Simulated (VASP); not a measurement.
Runs of VASP 6.6.1 on Sr. The structure is that of space group Im-3m (No. 229), or close to it. The cells are those of the table. This isn't the form of Sr at room conditions, which is fcc.

```tsv
cell	gap on the mesh (eV)	pressure (GPa)
a = 4.368 Å, angles 109.5°, 1 atom	none	-1.9
a = 4.145 Å, angles 108.4, 108.4, 111.7°, 1 atom	none	-0.7
a = 4.089 Å, angles 110.6, 110.6, 107.3°, 1 atom	none	(b)
a = 3.864 Å, angles 109.5°, 1 atom	none	(a)
a = 4.032 Å, angles 109.5°, 1 atom	none	0.2
a = 4.257 Å, angles 110.5, 110.5, 107.3°, 1 atom	none	-1.4
a = 4.536 Å, angles 109.5°, 1 atom	none	-2.3
```

Alike in all rows: task single point; level PBEsol; potentials or basis VASP PAW PBE potentials, release 64 (Sr_sv); no spin polarisation; k mesh 14 × 14 × 14; cutoff (eV) 500; smearing gaussian 0.15 eV.

Problem. Fill in the values left out.

Solution. (a) 2.2; (b) -0.3.

Caveats: the PAW data sets were made with another functional, which shifts forces and pressure a little.

A k mesh can miss the band edges, and the runs leave out spin-orbit coupling on Sr.

A gap of «none» marks levels without a gap at the run's occupations.

Time and hardware: 7 timed runs behind this (PBEsol single point) took 19 s to 2.2 min of wall time each (median 61 s), on one MPI rank of Intel Xeon (Emerald Rapids) or Intel Xeon 8481C. Launch command: `mpirun -np 1 vasp_std > vasp.out`. The hosts were shared, so the times are rough.
